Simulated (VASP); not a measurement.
Set up this calculation in VASP 6.6.1, as the native input.

- Task: single point
- Functional: PBE
- Potentials or basis: VASP PAW PBE potentials, release 64 (Y_sv, N)
- Cutoff: 600 eV
- k mesh: 9 × 9 × 9
- Occupations: fermi-dirac, width 0.05 eV
- Spin: no spin polarisation
- Dipole correction: no
- Further INCAR settings: ALGO = Normal; EDIFF = 1e-06; NBANDS = 15

The structure of YN lies in POSCAR:

```
YN
1.0
    3.3095480904      0.0000000000      0.0000000000
   -1.6547691128      2.8661527540      0.0000000000
    0.0000000000      0.0000000000      3.0114619694
Y N
1 1
Direct
    0.6666700000      0.3333300000      0.0000000000
    0.3333300000      0.6666700000      0.5000000000
```

One way to write it, as run:

INCAR

```
SYSTEM = YN
PREC = Accurate
ENCUT = 600
EDIFF = 1E-6
ISMEAR = -1
SIGMA = 0.05
LREAL = .FALSE.
LASPH = .TRUE.
NELM = 120
ALGO = Normal
ISIF = 2
LWAVE = .FALSE.
LCHARG = .FALSE.
GGA = PE
NBANDS = 15
GGA_COMPAT = .FALSE.
```

KPOINTS

```
regular mesh
0
G
  9 9 9
  0 0 0
```

Potentials or basis: VASP PAW PBE potentials, release 64 (Y_sv, N).

Launch:

```bash
$ cat potpaw_PBE.64/Y_sv/POTCAR potpaw_PBE.64/N/POTCAR > POTCAR
$ mpirun -np 1 vasp_std > vasp.out
```

Results of the run:

```yaml
Pressure: 6.0 GPa
Band_gap_on_the_k_mesh: 0.19 eV
```

Caveat: the cell stands under pressure; an odd mesh through Γ misses points on the zone boundary, where band edges can lie.

Run time: 78 s on 1 thread of Intel Xeon 8259CL, on a shared host, peak memory 0.22 GiB.
